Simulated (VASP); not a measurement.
# C in VASP: further runs, part 2 of 2

VASP 6.6.1.

## Step 4: Single point, PBE

This run uses another cell than the first one.

INCAR

```
SYSTEM = C
  ALGO = Normal
  DIPOL = 0.5 0.5 0.500
  EDIFF = 1E-6
  ENCUT = 520
  GGA = PE
  GGA_COMPAT = .FALSE.
  IDIPOL = 3
  ISIF = 2
  ISMEAR = 0
  LASPH = .TRUE.
  LCHARG = .FALSE.
  LDIPOL = .TRUE.
  LREAL = .FALSE.
  LWAVE = .FALSE.
  NBANDS = 11
  NELM = 120
  NELMDL = -8
  PREC = Accurate
  SIGMA = 0.05
```

KPOINTS

```
k-points
0
G
  6 6 1
  0 0 0
```

POSCAR

```
C
1.0
    2.4665055680      0.0000000000      0.0000000000
   -1.2332527840      2.1360564810      0.0000000000
    0.0000000000      0.0000000000     20.0000076040
C
2
Direct
    0.0000000000      0.0000000000      0.5000000951
    0.6666666667      0.3333333333      0.4999999049
```

Potentials or basis: VASP PAW PBE potentials, release 64 (C).

Command:

```
$ cat potpaw_PBE.64/C/POTCAR > POTCAR
$ mpirun -np 1 vasp_std > vasp.out
```

OUTCAR:

```text
SYSTEM = C
   EDIFF = 1E-6
   ENCUT = 520
   GGA = PE
   ISIF = 2
   ISMEAR = 0
   LASPH = .TRUE.
   LREAL = .FALSE.
   NELM = 120
   NELMDL = -8
   PREC = Accurate

 ion  position               nearest neighbor table
   1  0.000  0.000  0.500-   2 1.42   2 1.42   2 1.42
   2  0.667  0.333  0.500-   1 1.42   1 1.42   1 1.42

  LATTYP: Found a hexagonal cell.
 ALAT       =     2.4665055680
 C/A-ratio  =     8.1086407683

  Lattice vectors:

 A1 = (   2.4665055680,   0.0000000000,   0.0000000000)
 A2 = (  -1.2332527840,   2.1360564810,   0.0000000000)
 A3 = (   0.0000000000,   0.0000000000,  20.0000076040)

Analysis of symmetry for initial positions (statically):
=====================================================================
 Subroutine PRICEL returns:
 Original cell was already a primitive cell.

 Routine SETGRP: Setting up the symmetry group for a
 hexagonal supercell.

 Subroutine GETGRP returns: Found 24 space group operations
 (whereof 12 operations were pure point group operations)
 out of a pool of 24 trial point group operations.

The static configuration has the point symmetry D_3h.
 The point group associated with its full space group is D_6h.

Analysis of symmetry for dynamics (positions and initial velocities):
=====================================================================
 Subroutine PRICEL returns:
 Original cell was already a primitive cell.

 Routine SETGRP: Setting up the symmetry group for a
 hexagonal supercell.

 Subroutine GETGRP returns: Found 24 space group operations
 (whereof 12 operations were pure point group operations)
 out of a pool of 24 trial point group operations.

The dynamic configuration has the point symmetry D_3h.
 The point group associated with its full space group is D_6h.

 Subroutine INISYM returns: Found 24 space group operations
 (whereof 12 operations are pure point group operations),
 and found     1 'primitive' translations

----------------------------------------------------------------------------------------
[... 110 lines left out ...]
 maximum number of plane-waves:      2874
   NGX =  9   NGY =  9   NGZ = 75

 dipolmoment           0.000000      0.000000      0.000000 electrons x Angstroem

 number of electron       7.9999997 magnetization

 dipolmoment           0.000000      0.000000     -0.000000 electrons x Angstroem

 Free energy of the ion-electron system (eV)
  ---------------------------------------------------
  ext. energy  EPLUGINS =         0.00000000
  ---------------------------------------------------
  free energy    TOTEN  =       -18.39767829 eV

  energy without entropy =      -18.39454390  energy(sigma->0) =      -18.39611110

 E-fermi :  -2.7436     XC(G=0):  -2.1830

 val. band max:       -2.7435676274   @ k =   0.3333   0.3333   0.0000
 cond. band min:      -2.7435676217   @ k =   0.3333   0.3333   0.0000
 fundamental gap:      0.0000000057
 Fermi energy:        -2.7435676245

 k-point     1 :       0.0000    0.0000    0.0000
  band No.  band energies     occupation
      1     -22.2608      2.00000
      2     -10.3569      2.00000
      3      -5.7891      2.00000
      4      -5.7891      2.00000
      5       0.5161      0.00000
      6       1.3060      0.00000
      7       1.6322      0.00000
      8       2.5813      0.00000
      9       2.9913      0.00000
     10       5.3152      0.00000
     11       5.5581      0.00000
[... 71 lines left out ...]
 k-point     7 :       0.3333    0.3333    0.0000
  band No.  band energies     occupation
      1     -15.3418      2.00000
      2     -15.3418      2.00000
      3     -13.2981      2.00000
      4      -2.7436      1.00000
      5      -2.7436      1.00000
      6       7.8634      0.00000
      7      10.1280      0.00000
      8      10.1280      0.00000
      9      10.7368      0.00000
     10      12.1133      0.00000
     11      12.1483      0.00000

------------------------ aborting loop because EDIFF is reached ----------------------------------------

 vacuum level on the upper side and lower side of the slab       (xc-potential included)        -0.201        -0.201

  FORCE on cell =-STRESS in cart. coord.  units (eV):
  Direction    XX          YY          ZZ          XY          YZ          ZX
  --------------------------------------------------------------------------------------
  -------------------------------------------------------------------------------------
  Total        0.1393251      0.1393251     -0.0109825      0.0000000      0.0000000      0.0000000
  in kB        2.1184334      2.1184334     -0.1669882      0.0000000      0.0000000      0.0000000
  external PRESSURE =       1.3566262 kB  Pullay stress =       0.0000000 kB

 VOLUME and BASIS-vectors are now :
 -----------------------------------------------------------------------------
  energy-cutoff  :      520.00
  volume of cell :      105.37
      direct lattice vectors                 reciprocal lattice vectors
     2.466505568  0.000000000  0.000000000     0.405431884  0.234076207  0.000000000
    -1.233252784  2.136056481  0.000000000     0.000000000  0.468152415  0.000000000
     0.000000000  0.000000000 20.000007604     0.000000000  0.000000000  0.049999981

 POSITION                                       TOTAL-FORCE (eV/Angst)
 -----------------------------------------------------------------------------------
      0.00000      0.00000     10.00001         0.000000     -0.000000      0.000000
      1.23325      0.71202     10.00000        -0.000000      0.000000      0.000000
 -----------------------------------------------------------------------------------
    total drift:                               -0.000000      0.000000      0.000000

  FREE ENERGIE OF THE ION-ELECTRON SYSTEM (eV)
  ---------------------------------------------------
  free  energy   TOTEN  =       -18.3976782915 eV

  energy  without entropy=      -18.3945439049  energy(sigma->0) =      -18.39611110

 vacuum level on the upper side and lower side of the slab         1.392         1.392
```

OSZICAR:

```text
N       E                     dE             d eps       ncg     rms          rms(c)
DAV:   1     0.559684315041E+02    0.55968E+02   -0.31117E+03   154   0.517E+02
DAV:   2    -0.141653048639E+02   -0.70134E+02   -0.54801E+02   209   0.114E+02
DAV:   3    -0.195846589992E+02   -0.54194E+01   -0.54078E+01   228   0.415E+01
[... 14 lines left out ...]
DAV:  18    -0.183976597258E+02   -0.79475E-04   -0.87773E-06   165   0.988E-03    0.862E-04
DAV:  19    -0.183976673129E+02   -0.75871E-05   -0.36021E-07   195   0.211E-03    0.128E-03
DAV:  20    -0.183976740682E+02   -0.67552E-05   -0.36823E-07   174   0.264E-03    0.557E-04
DAV:  21    -0.183976774878E+02   -0.34196E-05   -0.52555E-08   182   0.120E-03    0.357E-04
DAV:  22    -0.183976782915E+02   -0.80372E-06   -0.12496E-08   171   0.567E-04
   1 F= -.18397678E+02 E0= -.18396111E+02  d E =-.313439E-02
```

Run time: 15 s. Hardware: 1 thread of Intel Xeon 8481C, shared host; peak memory 0.18 GiB.

Results:

```yaml
Free_energy: -18.3977 eV
Band_gap_on_the_k_mesh: zero (filled and empty bands touch)
```

Levels at points of the mesh, in eV from the Fermi level:
| k point | band 1 | band 2 | band 3 | band 4 | band 5 | band 6 | band 7 | band 8 |
| --- | --- | --- | --- | --- | --- | --- | --- | --- |
| (0.00, 0.00, 0.00) | -19.52 | -7.61 | -3.05 | -3.05 | 3.26 | 4.05 | 4.38 | 5.32 |
| (0.50, 0.00, 0.00) | -14.28 | -13.23 | -6.42 | -2.36 | 1.68 | 7.36 | 11.11 | 11.26 |

Caveat: the k points lie up to 0.49 Å⁻¹ apart.

## Step 5: The runs side by side

```tsv
level	potentials or basis	cell	k mesh	cutoff (eV)	gap on the mesh (eV)
LDA	VASP PAW LDA potentials, release 64 (C)	a = 2.444, b = 2.444, c = 23.800 Å, angles 90.0, 90.0, 120.0°, 2 atoms	15 × 15 × 1	520	none
r2SCAN	VASP PAW PBE potentials, release 64 (C)	a = 2.456, b = 2.456, c = 23.800 Å, angles 90.0, 90.0, 120.0°, 2 atoms	15 × 15 × 1	580	none
PBE	VASP PAW PBE potentials, release 64 (C)	a = 2.467, b = 2.467, c = 20.000 Å, angles 90.0, 90.0, 120.0°, 2 atoms	6 × 6 × 1	520	none
```

Alike in all rows: task single point; no spin polarisation; smearing gaussian 0.05 eV.

Caveats: some runs use coarse meshes; the PAW data sets were made with another functional, which shifts forces and pressure a little (at least some runs).

Total energies depend on the potentials used, so only differences within one code and one set of settings carry meaning.
